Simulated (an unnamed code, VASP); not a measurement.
# Ti3Si4Ni: VASP beside the unnamed code

```
CELL_PARAMETERS angstrom
4.79910 0.00158 0.00108
0.01497 4.85955 -0.00177
1.09336 0.59117 4.82767
ATOMIC_POSITIONS crystal
Ti 0.36195 0.17577 0.35526
Ti 0.78717 0.25958 0.69235
Ti 0.69502 0.65420 0.06963
Si 0.61966 0.76279 0.57362
Si 0.88510 0.13201 0.19110
Si 0.15643 0.67001 0.35475
Si 0.25235 0.42131 0.86612
Ni 0.24234 0.92433 0.89717
```

Change from the starting cell: the structure that the rattled cell fell into.

Alike in both runs: functional PBE; k mesh 8 × 8 × 8; occupations gaussian, width 0.1 eV; no spin polarisation.

The unnamed code relaxed the structure, and its values are those at the end. VASP's run is a single point on that final structure, the one shown.

|  | VASP | unnamed code |
| --- | --- | --- |
| version | VASP 6.6.1 | unnamed code |
| potentials or method | VASP PAW PBE potentials, release 64 (Ti_sv, Si, Ni) | scalar-relativistic, plane waves, PAW |
| plane-wave cutoff (eV) | 520 | 420 |
| valence electrons in the cell | 62 | 70 |

The unnamed code gave:

- gap on the k mesh at the Fermi level (eV): none
- pressure (GPa): 0.0
- rms of the force components (eV/Å): 0.003

Question: Estimate VASP's values.

Answer: gap on the k mesh at the Fermi level (eV): none; pressure (GPa): 0.0; rms of the force components (eV/Å): 0.006.

A gap of «none» marks a metal or a gap that the smearing closes. VASP's potentials hold 62 valence electrons a cell and the unnamed code's 70, so a difference there can come from the potentials and not from the codes.

How long it took:

- unnamed code: 178 s of wall time on 4 threads of an AMD EPYC 7R43 (Zen 3), started by `dft run input.yaml --threads 4 --pin off --max-ram 8192MiB --backend cpu --events-out ev --progress --plain --runs-dir out`.

Each run was timed once on a shared host, so it is rough. The unnamed code's time covers its whole relaxation, of 4 steps. The unnamed code was a development build. These times show the scale of the cost.
